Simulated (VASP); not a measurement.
# TiGe4 (Cmmm) in VASP: a series of runs

The runs below take TiGe4 through single point, relaxation of cell and atoms, with PBE.

Program: VASP 6.6.1. These are calculated values, not measurements. Logs are shortened: lines on timing, memory, paths and dates and some standing lists are left out, and cuts for length are marked.

## (1) The cell of the first run

Symmetry: Cmmm, No. 65, orthorhombic system. Conventional cell: a = 4.648 Å, b = 5.034 Å, c = 7.501 Å, α = 90.00°, β = 90.00°, γ = 90.00°. Within 3.5 Å of Ti (site symmetry mmm) lie 8 Ge at 2.56 to 2.73 Å and 4 Ti at 3.43 Å. Within 3.1 Å of Ge (site symmetry mmm) lie 4 Ge at 2.32 to 2.52 Å. Within 2.8 Å of Ge (site symmetry mm2) lie 2 Ge at 2.14 to 2.68 Å and 4 Ti at 2.56 to 2.73 Å. Ge (site symmetry mmm) has 6 Ge at 2.32 to 2.68 Å within 3.1 Å.

The cell was generated, and may not be a known phase.

## (2) Single point, PBE

The input, INCAR:

```
ALGO     = Normal         # electronic algorithm
EDIFF    = 1E-6           # SCF threshold, eV
ENCUT    = 520            # plane-wave cutoff, eV
GGA      = PE             # functional
ISIF     = 2              # what is computed and relaxed
ISMEAR   = 0              # smearing method
LASPH    = T              # aspherical terms in the spheres
LCHARG   = F              # write CHGCAR
LREAL    = F              # projectors in reciprocal space
LWAVE    = F              # write WAVECAR
NBANDS   = 42             # bands
NELM     = 80             # most SCF steps
PREC     = Accurate       # precision mode
SIGMA    = 0.1            # smearing width, eV
```

The input, KPOINTS:

```
k-points
0
Gamma
  6 6 2
```

The input, POSCAR:

```
TiGe4
1.0
    2.3241321800     -2.5172213100      0.0000000000
    2.3241321800      2.5172213100      0.0000000000
    0.0000000000      0.0000000000      7.5009426200
Ti Ge
1 4
Direct
    0.0000000000      0.0000000000      0.5000000000
    0.0000000000      0.0000000000      0.0000000000
    0.5000000000      0.5000000000      0.3574557900
    0.5000000000      0.5000000000      0.6425442100
    0.5000000000      0.5000000000      0.0000000000
```

Potentials or basis: VASP PAW PBE potentials, release 64 (Ti_sv, Ge_d).

On the command line:

```bash
> cat potpaw_PBE.64/Ti_sv/POTCAR potpaw_PBE.64/Ge_d/POTCAR > POTCAR
> mpirun -np 1 vasp_std > vasp.out
```

OUTCAR:

```text
EDIFF = 1E-6
   ENCUT = 520
   GGA = PE
   ISIF = 2
   ISMEAR = 0
   LASPH = T
   LREAL = F
   NELM = 80
   PREC = Accurate

 ion  position               nearest neighbor table
   1  0.000  0.000  0.500-   3 2.56   4 2.56   3 2.56   4 2.56   3 2.73   4 2.73   3 2.73   4 2.73

   2  0.000  0.000  0.000-   5 2.32   5 2.32   5 2.52   5 2.52
   3  0.500  0.500  0.357-   4 2.14   1 2.56   1 2.56   5 2.68   1 2.73   1 2.73
   4  0.500  0.500  0.643-   3 2.14   1 2.56   1 2.56   5 2.68   1 2.73   1 2.73
   5  0.500  0.500  0.000-   2 2.32   2 2.32   2 2.52   2 2.52   4 2.68   3 2.68

  LATTYP: Found a base centered orthorhombic cell.
 ALAT       =     4.6482643600
 B/A-ratio  =     1.0830800983
 C/A-ratio  =     1.6137082659

  Lattice vectors:

 A1 = (   2.3241321800,  -2.5172213100,   0.0000000000)
 A2 = (   2.3241321800,   2.5172213100,   0.0000000000)
 A3 = (   0.0000000000,   0.0000000000,   7.5009426200)

Analysis of symmetry for initial positions (statically):
=====================================================================
 Subroutine PRICEL returns:
 Original cell was already a primitive cell.

 Routine SETGRP: Setting up the symmetry group for a
 base centered orthorhombic supercell.

 Subroutine GETGRP returns: Found  8 space group operations
 (whereof  8 operations were pure point group operations)
 out of a pool of  8 trial point group operations.

The static configuration has the point symmetry D_2h.

Analysis of symmetry for dynamics (positions and initial velocities):
=====================================================================
 Subroutine PRICEL returns:
 Original cell was already a primitive cell.

 Routine SETGRP: Setting up the symmetry group for a
 base centered orthorhombic supercell.

 Subroutine GETGRP returns: Found  8 space group operations
 (whereof  8 operations were pure point group operations)
 out of a pool of  8 trial point group operations.

The dynamic configuration has the point symmetry D_2h.

 Subroutine INISYM returns: Found  8 space group operations
 (whereof  8 operations are pure point group operations),
 and found     1 'primitive' translations

----------------------------------------------------------------------------------------

                                     Primitive cell

  volume of cell :      87.7664

  direct lattice vectors                    reciprocal lattice vectors
     2.324132180 -2.517221310  0.000000000     0.215134064 -0.198631721  0.000000000
     2.324132180  2.517221310  0.000000000     0.215134064  0.198631721  0.000000000
     0.000000000  0.000000000  7.500942620     0.000000000  0.000000000  0.133316578

  length of vectors
     3.426075527  3.426075527  7.500942620     0.292809197  0.292809197  0.133316578

  position of ions in fractional coordinates (direct lattice)
     0.000000000  0.000000000  0.500000000
     0.000000000  0.000000000  0.000000000
     0.500000000  0.500000000  0.357455790
     0.500000000  0.500000000  0.642544210
     0.500000000  0.500000000  0.000000000

  ion indices of the primitive-cell ions
   primitive index   ion index
                 1           1
                 2           2
                 3           3
                 4           4
                 5           5

----------------------------------------------------------------------------------------

 KPOINTS: k-points

Automatic generation of k-mesh.
 Grid dimensions read from file:
 generate k-points for:    6    6    2

 Generating k-lattice:

  Cartesian coordinates                     Fractional coordinates (reciprocal lattice)
     0.035855677 -0.033105287  0.000000000     0.166666667 -0.000000000  0.000000000
     0.035855677  0.033105287  0.000000000    -0.000000000  0.166666667  0.000000000
     0.000000000  0.000000000  0.066658289     0.000000000  0.000000000  0.500000000

  Length of vectors
     0.048801533  0.048801533  0.066658289

  Shift w.r.t. Gamma in fractional coordinates (k-lattice)
     0.000000000  0.000000000  0.000000000

 Subroutine IBZKPT returns following result:
 ===========================================

 Found     26 irreducible k-points:

 Following reciprocal coordinates:
            Coordinates               Weight
  0.000000  0.000000  0.000000      1.000000
  0.166667  0.000000  0.000000      4.000000
  0.333333 -0.000000  0.000000      4.000000
  0.500000  0.000000  0.000000      2.000000
  0.166667  0.166667  0.000000      2.000000
  0.333333  0.166667  0.000000      4.000000
[... 16 lines left out ...]
  0.333333  0.333333  0.500000      2.000000
  0.500000  0.333333  0.500000      4.000000
 [... further k-points ...]
   k-points           NKPTS =     26   k-points in BZ     NKDIM =     26   number of bands    NBANDS=     42
   number of dos      NEDOS =    301   number of ions     NIONS =      5
   total plane-waves  NPLWV =  43904
   dimension x,y,z NGX =    28 NGY =   28 NGZ =   56
   dimension x,y,z NGXF=    56 NGYF=   56 NGZF=  112
   ions per type =               1   4
   NGX,Y,Z   is equivalent  to a cutoff of  13.59, 13.59, 12.41 a.u.
   NGXF,Y,Z  is equivalent  to a cutoff of  27.17, 27.17, 24.82 a.u.
 SYSTEM =  unknown system
   PREC   = accura    normal or accurate (medium, high low for compatibility)
   ISTART =      0    job   : 0-new  1-cont  2-samecut
   ICHARG =      2    charge: 1-file 2-atom 10-const
   ISPIN  =      1    spin polarized calculation?
   LNONCOLLINEAR =      F non collinear calculations
   LSORBIT =      F    spin-orbit coupling
   LASPH  =      T    aspherical Exc in radial PAW
   ENCUT  =  520.0 eV  38.22 Ry    6.18 a.u.   6.37  6.37 13.95*2*pi/ulx,y,z
   NELM   =     80;   NELMIN=  2; NELMDL= -5     # of ELM steps
   EDIFF  = 0.1E-05   stopping-criterion for ELM
   LREAL  =      F    real-space projection
   EDIFFG = 0.1E-04   stopping-criterion for IOM
   NSW    =      0    number of steps for IOM
   IBRION =     -1    ionic relax: 0-MD 1-quasi-New 2-CG
   NFREE  =      0    steps in history (QN), initial steepest desc. (CG)
   ISIF   =      2    stress and relaxation
   ISYM   =      2    0-nonsym 1-usesym 2-fastsym
   POTIM  = 0.5000    time-step for ionic-motion
   TEBEG  =    0.0;   TEEND  =   0.0 temperature during run
   PSTRESS=    0.0 pullay stress
   NELECT =      68.0000    total number of electrons
   NUPDOWN=      -1.0000    fix difference up-down
   EMIN   =  10.00;   EMAX   =-10.00  energy-range for DOS
   EFERMI =   0.00;   METHOD = LEGACY
   ISMEAR =     0;   SIGMA  =   0.10  broadening in eV -4-tet -1-fermi 0-gaus
   EFERMI_NEDOS =   21; number of points for ismear=-14 and -15
   IALGO  =     38    algorithm
   IMIX   =      4    mixing-type and parameters
     AMIX     =   0.40;   BMIX     =  1.00
     AMIX_MAG =   1.60;   BMIX_MAG =  1.00
  volume/ion in A,a.u.               =      17.55       118.46
  Fermi-wavevector in a.u.,A,eV,Ry     =   1.503610  2.841410 30.760624  2.260842
  Thomas-Fermi vector in A             =   2.614698
   LORBIT       =      0    0 simple, 1 ext, 2 COOP (PROOUT), +10 PAW based schemes
   GGA     = PE    functional components
   LHFCALC =     F    Hartree Fock is set to
   AEXX    =    0.0000 exact exchange contribution
   IVDW    =     0    specifies the selected vdW correction
   LEPSILON=     F    determine dielectric tensor
   LRPA    =     F    only Hartree local field effects (RPA)
 non-spin polarized calculation
 Gauss-broadening in eV      SIGMA  =   0.10
  energy-cutoff  :      520.00
  volume of cell :       87.77
 maximum number of plane-waves:      2392
 NGX is ok and might be reduce to    28

 number of electron      68.0000010 magnetization

 Free energy of the ion-electron system (eV)
  ---------------------------------------------------
  ext. energy  EPLUGINS =         0.00000000
  ---------------------------------------------------
  free energy    TOTEN  =       -23.62085449 eV

  energy without entropy =      -23.60652149  energy(sigma->0) =      -23.61368799

 E-fermi :   7.3081     XC(G=0): -11.4209

 val. band max:        7.3034436643   @ k =   0.3333  -0.0000   0.5000
 cond. band min:       7.3283896760   @ k =   0.3333   0.1667   0.0000
 fundamental gap:      0.0249460117
 Fermi energy:         7.3080944631

 k-point     1 :       0.0000    0.0000    0.0000
  band No.  band energies     occupation
      1     -49.4979      2.00000
      2     -25.8319      2.00000
      3     -25.8050      2.00000
      4     -25.7228      2.00000
      5     -17.7956      2.00000
      6     -17.5731      2.00000
[... 34 lines left out ...]
     41      11.8475      0.00000
     42      13.0253      0.00000

 k-point     2 :       0.1667    0.0000    0.0000
  band No.  band energies     occupation
      1     -49.4963      2.00000
      2     -25.8289      2.00000
      3     -25.8182      2.00000
      4     -25.7317      2.00000
      5     -17.7447      2.00000
      6     -17.5394      2.00000
[... 34 lines left out ...]
     41      12.8257      0.00000
     42      13.7134      0.00000

 k-point     3 :       0.3333   -0.0000    0.0000
  band No.  band energies     occupation
      1     -49.4932      2.00000
      2     -25.8535      2.00000
      3     -25.8230      2.00000
      4     -25.7403      2.00000
      5     -17.6030      2.00000
      6     -17.4812      2.00000
[... 34 lines left out ...]
     41      12.0088      0.00000
     42      12.3161      0.00000

 k-point     4 :       0.5000    0.0000    0.0000
  band No.  band energies     occupation
      1     -49.4917      2.00000
      2     -25.8736      2.00000
      3     -25.8200      2.00000
      4     -25.7419      2.00000
      5     -17.4676      2.00000
      6     -17.4046      2.00000
[... 844 lines left out ...]
     41      11.6673      0.00000
     42      13.2252      0.00000

 k-point    23 :       0.3333    0.3333    0.5000
  band No.  band energies     occupation
      1     -49.4888      2.00000
      2     -25.8690      2.00000
      3     -25.8170      2.00000
      4     -25.7818      2.00000
      5     -17.5455      2.00000
      6     -17.5223      2.00000
[... 34 lines left out ...]
     41      12.0142      0.00000
     42      12.2961      0.00000

 k-point    24 :       0.5000    0.3333    0.5000
  band No.  band energies     occupation
      1     -49.4873      2.00000
      2     -25.8818      2.00000
      3     -25.8159      2.00000
      4     -25.7857      2.00000
      5     -17.6701      2.00000
      6     -17.4871      2.00000
[... 34 lines left out ...]
     41      11.6029      0.00000
     42      12.1099      0.00000

 [... further k-points ...]

------------------------ aborting loop because EDIFF is reached ----------------------------------------

  FORCE on cell =-STRESS in cart. coord.  units (eV):
  Direction    XX          YY          ZZ          XY          YZ          ZX
  --------------------------------------------------------------------------------------
  -------------------------------------------------------------------------------------
  Total       14.7794807      1.5665358     12.4014318      0.0000000      0.0000000      0.0000000
  in kB      269.7998434     28.5971553    226.3884926      0.0000000      0.0000000      0.0000000
  external PRESSURE =     174.9284971 kB  Pullay stress =       0.0000000 kB

 VOLUME and BASIS-vectors are now :
 -----------------------------------------------------------------------------
  energy-cutoff  :      520.00
  volume of cell :       87.77
      direct lattice vectors                 reciprocal lattice vectors
     2.324132180 -2.517221310  0.000000000     0.215134064 -0.198631721  0.000000000
     2.324132180  2.517221310  0.000000000     0.215134064  0.198631721  0.000000000
     0.000000000  0.000000000  7.500942620     0.000000000  0.000000000  0.133316578

 POSITION                                       TOTAL-FORCE (eV/Angst)
 -----------------------------------------------------------------------------------
      0.00000      0.00000      3.75047        -0.000000      0.000000      0.000000
      0.00000      0.00000      0.00000        -0.000000      0.000000      0.000000
      2.32413      0.00000      2.68126         0.000000      0.000000     -5.540358
      2.32413      0.00000      4.81969        -0.000000      0.000000      5.540358
      2.32413      0.00000      0.00000        -0.000000     -0.000000      0.000000
 -----------------------------------------------------------------------------------
    total drift:                                0.000000      0.000000      0.000000

  FREE ENERGIE OF THE ION-ELECTRON SYSTEM (eV)
  ---------------------------------------------------
  free  energy   TOTEN  =       -23.6208544899 eV

  energy  without entropy=      -23.6065214936  energy(sigma->0) =      -23.61368799
```

Run time: 56 s. Hardware: 1 thread of Intel Xeon 6975P-C (Granite Rapids), shared host; peak memory 0.23 GiB.

Results:

```yaml
Free_energy: -23.6209 eV
Pressure: 17.5 GPa
Largest_force: 5.540 eV/Å
Band_gap_on_the_k_mesh: zero (bands 34 and 35 overlap by 3.13 eV)
```

Forces on the atoms (eV/Å):
```
Ti   0.000  0.000  0.000
Ge   0.000  0.000  0.000
Ge   0.000  0.000 -5.540
Ge   0.000  0.000  5.540
Ge   0.000  0.000  0.000
```

Stress tensor (GPa, compression positive):
```
26.98  0.00  0.00
 0.00  2.86  0.00
 0.00  0.00 22.64
```

Levels at points of the mesh, in eV from the Fermi level:
| k point | band 32 | band 33 | band 34 | band 35 | band 36 | band 37 |
| --- | --- | --- | --- | --- | --- | --- |
| (0.00, 0.00, 0.00) | -0.95 | -0.68 | -0.15 | 0.58 | 1.00 | 1.05 |
| (0.50, 0.00, 0.00) | -0.56 | -0.37 | 0.40 | 1.15 | 1.84 | 1.99 |
| (0.50, 0.50, 0.00) | -2.81 | -2.51 | -2.39 | 0.37 | 0.45 | 1.31 |
| (0.00, 0.00, 0.50) | -0.67 | 0.02 | 0.72 | 0.73 | 0.75 | 0.87 |
| (0.50, 0.00, 0.50) | -1.21 | -1.18 | 1.08 | 1.70 | 1.71 | 1.87 |
| (0.50, 0.50, 0.50) | -3.14 | -2.84 | -2.08 | -2.04 | -0.30 | 2.23 |

Caveat: the k points lie up to 0.42 Å⁻¹ apart, too coarse for converged energies and pressures of a metal; forces of over 1 eV/Å act on the atoms, so gaps and moduli don't describe the material at rest.

## (3) Relaxation of cell and atoms, PBE

The input, INCAR:

```
SYSTEM = TiGe4
  PREC = Accurate
  ENCUT = 600
  EDIFF = 1E-7
  ISMEAR = 0
  SIGMA = 0.1
  LREAL = .FALSE.
  LASPH = .TRUE.
  NELM = 80
  ALGO = Normal
  ISIF = 3
  LWAVE = .FALSE.
  LCHARG = .FALSE.
  GGA = PE
  IBRION = 2
  NSW = 90
  EDIFFG = -0.04
```

The input, KPOINTS:

```
Automatic mesh
0
G
  6 6 2
  0 0 0
```

POSCAR is that of step 2.

Potentials or basis: VASP PAW PBE potentials, release 64 (Ti_sv, Ge_d).

On the command line:

```bash
> cat potpaw_PBE.64/Ti_sv/POTCAR potpaw_PBE.64/Ge_d/POTCAR > POTCAR
> mpirun -np 1 vasp_std > vasp.out
```

It took 10 min on 1 thread of Intel Xeon 6975P-C (Granite Rapids), shared host; peak memory 0.27 GiB.

Results (log left out):

```yaml
Free_energy: -25.0508 eV
Relaxed_volume: 19.39 Å³/atom
Relaxed_cell: a = 3.527 Å, b = 3.527 Å, c = 7.792 Å, α = 90.00°, β = 90.00°, γ = 90.05°
Space_group_after_relaxing_to_0.1_Å: P4/mmm (No. 123)
Energy_gained_by_relaxing: 285.9 meV/atom
Ionic_steps: 10
Pressure_after_relaxing: 0.0 GPa
Band_gap_on_the_k_mesh: zero (bands 34 and 35 overlap by 2.87 eV)
```

Stress tensor (GPa, compression positive):
```
 0.07  0.00  0.00
 0.00 -0.11  0.00
 0.00  0.00 -0.02
```

The path:
| step | energy change (eV) | largest force (eV/Å) | pressure (GPa) | volume (Å³) |
| --- | --- | --- | --- | --- |
| 1 | 0.0000 | 5.5418 | 17.55 | 87.77 |
| 2 | -0.7384 | 1.0738 | -8.23 | 114.08 |
| 3 | -1.3858 | 0.2254 | -1.96 | 100.61 |
| 4 | -1.3865 | 0.2711 | -1.74 | 100.34 |
| 5 | -1.3865 | 0.3163 | -1.53 | 100.08 |
| 6 | -1.4201 | 0.2595 | -0.21 | 97.72 |
| 7 | -1.4221 | 0.2302 | 0.29 | 97.00 |
| 8 | -1.4288 | 0.0460 | 0.06 | 96.88 |
| 9 | -1.4289 | 0.0262 | 0.05 | 96.87 |
| 10 | -1.4295 | 0.0019 | -0.02 | 96.95 |

Final structure:
```cif
data_structure
_symmetry_space_group_name_H-M 'P 1'
_symmetry_Int_Tables_number 1
_cell_length_a 3.5273
_cell_length_b 3.5273
_cell_length_c 7.7917
_cell_angle_alpha 90.000
_cell_angle_beta 90.000
_cell_angle_gamma 90.050
_cell_volume 96.95
loop_
_atom_site_label
_atom_site_type_symbol
_atom_site_fract_x
_atom_site_fract_y
_atom_site_fract_z
_atom_site_occupancy
Ti1 Ti 0.00000 0.00000 0.50000 1
Ge1 Ge 0.00000 0.00000 0.00000 1
Ge2 Ge 0.50000 0.50000 0.33356 1
Ge3 Ge 0.50000 0.50000 0.66644 1
Ge4 Ge 0.50000 0.50000 0.00000 1
```

Levels at points of the mesh, in eV from the Fermi level:
| k point | band 32 | band 33 | band 34 | band 35 | band 36 | band 37 |
| --- | --- | --- | --- | --- | --- | --- |
| (0.00, 0.00, 0.00) | -1.17 | -0.62 | 0.17 | 0.18 | 1.23 | 1.70 |
| (0.50, 0.00, 0.00) | -0.86 | -0.26 | 0.31 | 1.03 | 1.72 | 1.91 |
| (0.50, 0.50, 0.00) | -2.36 | -2.31 | -2.31 | 0.29 | 0.39 | 0.77 |
| (0.00, 0.00, 0.50) | -0.62 | 0.36 | 0.37 | 0.62 | 1.23 | 1.31 |
| (0.50, 0.00, 0.50) | -0.96 | -0.82 | 1.00 | 1.18 | 1.49 | 1.55 |
| (0.50, 0.50, 0.50) | -2.80 | -2.80 | -1.87 | -1.87 | -0.45 | 1.96 |

Caveat: the k points lie up to 0.40 Å⁻¹ apart in the final cell, too coarse for converged energies and pressures of a metal.

The gap in the log of VASP goes by the Fermi energy; the results here count the filled bands.